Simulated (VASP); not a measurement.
# Rh (Fm-3m) in VASP: notebook

Runs on Rh. Level: RPBE. Tasks: single point.

All numbers are computed with VASP 6.6.1; they aren't measurements. Logs are shortened: lines on timing, memory, paths and dates and some standing lists are left out, and cuts for length are marked.

### 1 The cell of the first run

Symmetry: Fm-3m, No. 225, cubic system. Conventional cell: a = 3.804 Å, b = 3.804 Å, c = 3.804 Å, α = 90.00°, β = 90.00°, γ = 90.00°. Within 3.5 Å of Rh (site symmetry m-3m) lie 12 Rh at 2.69 Å.

### 2 Single point, RPBE (13.76 Å³/atom)

INCAR

```
PREC = Accurate
ENCUT = 500
EDIFF = 1E-6
ISMEAR = -1
SIGMA = 0.1
LREAL = False
LASPH = True
NELM = 120
ALGO = Normal
ISIF = 2
LWAVE = False
LCHARG = True
GGA = RP
LELF = True
LVHAR = True
NBANDS = 14
GGA_COMPAT = False
```

KPOINTS

```
Automatic mesh
0
Gamma
  23 23 23
```

POSCAR

```
Rh
1.0
    0.0000000000      1.9018833100      1.9018833100
    1.9018833100      0.0000000000      1.9018833100
    1.9018833100      1.9018833100      0.0000000000
Rh
1
Direct
    0.0000000000      0.0000000000      0.0000000000
```

Potentials or basis: VASP PAW PBE potentials, release 64 (Rh_pv).

On the command line:

```sh
cat potpaw_PBE.64/Rh_pv/POTCAR > POTCAR
mpirun -np 1 vasp_std > vasp.out
```

OUTCAR:

```text
PREC = Accurate
   ENCUT = 500
   EDIFF = 1E-6
   ISMEAR = -1
   LREAL = False
   LASPH = True
   NELM = 120
   ISIF = 2
   GGA = RP

 ion  position               nearest neighbor table
   1  0.000  0.000  0.000-

  LATTYP: Found a face centered cubic cell.
 ALAT       =     3.8037666200

  Lattice vectors:

 A1 = (   0.0000000000,   1.9018833100,   1.9018833100)
 A2 = (   1.9018833100,   0.0000000000,   1.9018833100)
 A3 = (   1.9018833100,   1.9018833100,   0.0000000000)

Analysis of symmetry for initial positions (statically):
=====================================================================
 Subroutine PRICEL returns:
 Original cell was already a primitive cell.

 Routine SETGRP: Setting up the symmetry group for a
 face centered cubic supercell.

 Subroutine GETGRP returns: Found 48 space group operations
 (whereof 48 operations were pure point group operations)
 out of a pool of 48 trial point group operations.

The static configuration has the point symmetry O_h .

Analysis of symmetry for dynamics (positions and initial velocities):
=====================================================================
 Subroutine PRICEL returns:
 Original cell was already a primitive cell.

 Routine SETGRP: Setting up the symmetry group for a
 face centered cubic supercell.

 Subroutine GETGRP returns: Found 48 space group operations
 (whereof 48 operations were pure point group operations)
 out of a pool of 48 trial point group operations.

The dynamic configuration has the point symmetry O_h .

 Subroutine INISYM returns: Found 48 space group operations
 (whereof 48 operations are pure point group operations),
 and found     1 'primitive' translations

----------------------------------------------------------------------------------------

                                     Primitive cell

  volume of cell :      13.7588

  direct lattice vectors                    reciprocal lattice vectors
     0.000000000  1.901883310  1.901883310    -0.262897307  0.262897307  0.262897307
     1.901883310  0.000000000  1.901883310     0.262897307 -0.262897307  0.262897307
     1.901883310  1.901883310  0.000000000     0.262897307  0.262897307 -0.262897307

  length of vectors
     2.689669171  2.689669171  2.689669171     0.455351493  0.455351493  0.455351493

  position of ions in fractional coordinates (direct lattice)
     0.000000000  0.000000000  0.000000000

  ion indices of the primitive-cell ions
   primitive index   ion index
                 1           1

----------------------------------------------------------------------------------------

 KPOINTS: Automatic mesh

Automatic generation of k-mesh.
 Grid dimensions read from file:
 generate k-points for:   23   23   23

 Generating k-lattice:

  Cartesian coordinates                     Fractional coordinates (reciprocal lattice)
    -0.011430318  0.011430318  0.011430318     0.043478261  0.000000000  0.000000000
     0.011430318 -0.011430318  0.011430318     0.000000000  0.043478261  0.000000000
     0.011430318  0.011430318 -0.011430318     0.000000000  0.000000000  0.043478261

  Length of vectors
     0.019797891  0.019797891  0.019797891

  Shift w.r.t. Gamma in fractional coordinates (k-lattice)
     0.000000000  0.000000000  0.000000000

 Subroutine IBZKPT returns following result:
 ===========================================

 Found    364 irreducible k-points:

 Following reciprocal coordinates:
            Coordinates               Weight
  0.000000  0.000000  0.000000      1.000000
  0.043478  0.000000  0.000000      8.000000
  0.086957  0.000000  0.000000      8.000000
  0.130435  0.000000  0.000000      8.000000
  0.173913  0.000000  0.000000      8.000000
  0.217391  0.000000  0.000000      8.000000
[... 16 lines left out ...]
  0.478261  0.043478  0.000000     24.000000
 -0.478261  0.043478  0.000000     24.000000
 [... further k-points ...]
   k-points           NKPTS =    364   k-points in BZ     NKDIM =    364   number of bands    NBANDS=     14
   number of dos      NEDOS =    301   number of ions     NIONS =      1
   total plane-waves  NPLWV =   8000
   dimension x,y,z NGX =    20 NGY =   20 NGZ =   20
   dimension x,y,z NGXF=    40 NGYF=   40 NGZF=   40
   ions per type =               1
   NGX,Y,Z   is equivalent  to a cutoff of  12.36, 12.36, 12.36 a.u.
   NGXF,Y,Z  is equivalent  to a cutoff of  24.72, 24.72, 24.72 a.u.
 SYSTEM =  unknown system
   PREC   = accura    normal or accurate (medium, high low for compatibility)
   ISTART =      0    job   : 0-new  1-cont  2-samecut
   ICHARG =      2    charge: 1-file 2-atom 10-const
   ISPIN  =      1    spin polarized calculation?
   LNONCOLLINEAR =      F non collinear calculations
   LSORBIT =      F    spin-orbit coupling
   LASPH  =      T    aspherical Exc in radial PAW
   ENCUT  =  500.0 eV  36.75 Ry    6.06 a.u.   4.90  4.90  4.90*2*pi/ulx,y,z
   NELM   =    120;   NELMIN=  2; NELMDL= -5     # of ELM steps
   EDIFF  = 0.1E-05   stopping-criterion for ELM
   LREAL  =      F    real-space projection
   EDIFFG = 0.1E-04   stopping-criterion for IOM
   NSW    =      0    number of steps for IOM
   IBRION =     -1    ionic relax: 0-MD 1-quasi-New 2-CG
   NFREE  =      0    steps in history (QN), initial steepest desc. (CG)
   ISIF   =      2    stress and relaxation
   ISYM   =      2    0-nonsym 1-usesym 2-fastsym
   POTIM  = 0.5000    time-step for ionic-motion
   TEBEG  =    0.0;   TEEND  =   0.0 temperature during run
   PSTRESS=    0.0 pullay stress
   NELECT =      15.0000    total number of electrons
   NUPDOWN=      -1.0000    fix difference up-down
   EMIN   =  10.00;   EMAX   =-10.00  energy-range for DOS
   EFERMI =   0.00;   METHOD = LEGACY
   ISMEAR =    -1;   SIGMA  =   0.10  broadening in eV -4-tet -1-fermi 0-gaus
   EFERMI_NEDOS =   21; number of points for ismear=-14 and -15
   IALGO  =     38    algorithm
   IMIX   =      4    mixing-type and parameters
     AMIX     =   0.40;   BMIX     =  1.00
     AMIX_MAG =   1.60;   BMIX_MAG =  1.00
  volume/ion in A,a.u.               =      13.76        92.85
  Fermi-wavevector in a.u.,A,eV,Ry     =   1.684915  3.184028 38.626114  2.838939
  Thomas-Fermi vector in A             =   2.767852
   LORBIT       =      0    0 simple, 1 ext, 2 COOP (PROOUT), +10 PAW based schemes
   GGA     = RP    functional components
   LHFCALC =     F    Hartree Fock is set to
   AEXX    =    0.0000 exact exchange contribution
   IVDW    =     0    specifies the selected vdW correction
   LEPSILON=     F    determine dielectric tensor
   LRPA    =     F    only Hartree local field effects (RPA)
 non-spin polarized calculation
  energy-cutoff  :      500.00
  volume of cell :       13.76
 maximum number of plane-waves:       360
   NGX =  9   NGY =  9   NGZ =  9

 number of electron      15.0000007 magnetization

 Free energy of the ion-electron system (eV)
  ---------------------------------------------------
  ext. energy  EPLUGINS =         0.00000000
  ---------------------------------------------------
  free energy    TOTEN  =        -6.62016059 eV

  energy without entropy =       -6.57552830  energy(sigma->0) =       -6.59784444

 E-fermi :  11.9656     XC(G=0): -13.9293

 val. band max:       11.9636182586   @ k =  -0.4783   0.2609   0.1304
 cond. band min:      11.9674198146   @ k =   0.3913   0.2174   0.0435
 fundamental gap:      0.0038015560
 Fermi energy:        11.9655707199

 k-point     1 :       0.0000    0.0000    0.0000
  band No.  band energies     occupation
      1     -34.4041      2.00000
      2     -34.4041      2.00000
      3     -34.4041      2.00000
      4       4.0587      2.00000
      5       8.9094      2.00000
      6       8.9094      2.00000
      7       8.9094      2.00000
      8      10.9828      1.99989
      9      10.9828      1.99989
     10      27.9791      0.00000
     11      32.5801      0.00000
     12      33.4557      0.00000
     13      33.4557      0.00000
     14      33.4557      0.00000

 k-point     2 :       0.0435    0.0000    0.0000
  band No.  band energies     occupation
      1     -34.4181      2.00000
      2     -34.4060      2.00000
      3     -34.4060      2.00000
      4       4.1353      2.00000
      5       8.8749      2.00000
      6       8.9396      2.00000
      7       8.9396      2.00000
      8      10.9655      1.99991
      9      10.9655      1.99991
     10      28.0909      0.00000
     11      32.5800      0.00000
     12      33.0005      0.00000
     13      33.5672      0.00000
     14      33.5672      0.00000

 k-point     3 :       0.0870    0.0000    0.0000
  band No.  band energies     occupation
      1     -34.4590      2.00000
      2     -34.4115      2.00000
      3     -34.4115      2.00000
      4       4.3592      2.00000
      5       8.7818      2.00000
      6       9.0234      2.00000
      7       9.0234      2.00000
      8      10.9223      1.99994
      9      10.9223      1.99994
     10      28.4042      0.00000
     11      31.9606      0.00000
     12      32.5811      0.00000
     13      33.8949      0.00000
     14      33.8949      0.00000

 k-point     4 :       0.1304    0.0000    0.0000
  band No.  band energies     occupation
      1     -34.5233      2.00000
      2     -34.4202      2.00000
      3     -34.4202      2.00000
      4       4.7104      2.00000
      5       8.6619      2.00000
      6       9.1382      2.00000
      7       9.1382      2.00000
      8      10.8803      1.99996
      9      10.8803      1.99996
     10      28.8465      0.00000
     11      30.7298      0.00000
     12      32.5809      0.00000
     13      34.4186      0.00000
     14      34.4186      0.00000

 k-point     5 :       0.1739    0.0000    0.0000
  band No.  band energies     occupation
      1     -34.6061      2.00000
      2     -34.4315      2.00000
      3     -34.4315      2.00000
      4       5.1457      2.00000
      5       8.5726      2.00000
      6       9.2423      2.00000
      7       9.2423      2.00000
      8      10.8860      1.99996
      9      10.8860      1.99996
     10      29.1783      0.00000
     11      29.5629      0.00000
[... 276 lines left out ...]
 k-point    22 :       0.4348    0.0435    0.0000
  band No.  band energies     occupation
      1     -35.0861      2.00000
      2     -34.5058      2.00000
      3     -34.5038      2.00000
      4       5.9959      2.00000
      5       8.8358      2.00000
      6       8.9573      2.00000
      7      11.2584      1.99830
      8      12.4314      0.01878
      9      12.8368      0.00033
     10      21.7851      0.00000
     11      27.8660      0.00000
     12      32.5803      0.00000
     13      33.4401      0.00000
     14      33.9221      0.00000

 k-point    23 :       0.4783    0.0435    0.0000
  band No.  band energies     occupation
      1     -35.1198      2.00000
      2     -34.5112      2.00000
      3     -34.5083      2.00000
      4       5.9503      2.00000
      5       8.7861      2.00000
      6       8.8981      2.00000
      7      11.6825      1.88867
      8      12.5391      0.00644
      9      13.3363      0.00000
     10      20.8910      0.00000
     11      27.6385      0.00000
     12      32.5803      0.00000
     13      33.1958      0.00000
     14      33.3245      0.00000

 k-point    24 :      -0.4783    0.0435    0.0000
  band No.  band energies     occupation
      1     -35.1284      2.00000
      2     -34.5149      2.00000
      3     -34.5071      2.00000
      4       5.9383      2.00000
      5       8.7789      2.00000
      6       8.8771      2.00000
      7      11.8173      1.63010
      8      12.5175      0.00799
      9      13.5149      0.00000
     10      20.6372      0.00000
     11      27.5806      0.00000
     12      32.5803      0.00000
     13      33.0369      0.00000
     14      33.2726      0.00000

 [... further k-points ...]

------------------------ aborting loop because EDIFF is reached ----------------------------------------

  FORCE on cell =-STRESS in cart. coord.  units (eV):
  Direction    XX          YY          ZZ          XY          YZ          ZX
  --------------------------------------------------------------------------------------
  -------------------------------------------------------------------------------------
  Total        0.9359026      0.9359026      0.9359026      0.0000000      0.0000000      0.0000000
  in kB      108.9832211    108.9832211    108.9832211      0.0000000      0.0000000      0.0000000
  external PRESSURE =     108.9832211 kB  Pullay stress =       0.0000000 kB

 VOLUME and BASIS-vectors are now :
 -----------------------------------------------------------------------------
  energy-cutoff  :      500.00
  volume of cell :       13.76
      direct lattice vectors                 reciprocal lattice vectors
     0.000000000  1.901883310  1.901883310    -0.262897307  0.262897307  0.262897307
     1.901883310  0.000000000  1.901883310     0.262897307 -0.262897307  0.262897307
     1.901883310  1.901883310  0.000000000     0.262897307  0.262897307 -0.262897307

 POSITION                                       TOTAL-FORCE (eV/Angst)
 -----------------------------------------------------------------------------------
      0.00000      0.00000      0.00000        -0.000000      0.000000      0.000000
 -----------------------------------------------------------------------------------
    total drift:                                0.000000      0.000000      0.000000

  FREE ENERGIE OF THE ION-ELECTRON SYSTEM (eV)
  ---------------------------------------------------
  free  energy   TOTEN  =        -6.6201605863 eV

  energy  without entropy=       -6.5755282969  energy(sigma->0) =       -6.59784444
```

It took 39 s on 1 thread of Intel Xeon (Emerald Rapids), shared host; peak memory 0.17 GiB.

Results:

```
Free energy            : -6.6202 eV
Pressure               : 10.9 GPa
Band gap on the k mesh : zero (an odd number of electrons rules out a gap without spin polarisation)
```

Caveat: the cell stands under pressure; the PAW data sets were made with another functional, which shifts forces and pressure a little.

(Continued in part 2 of 2.)
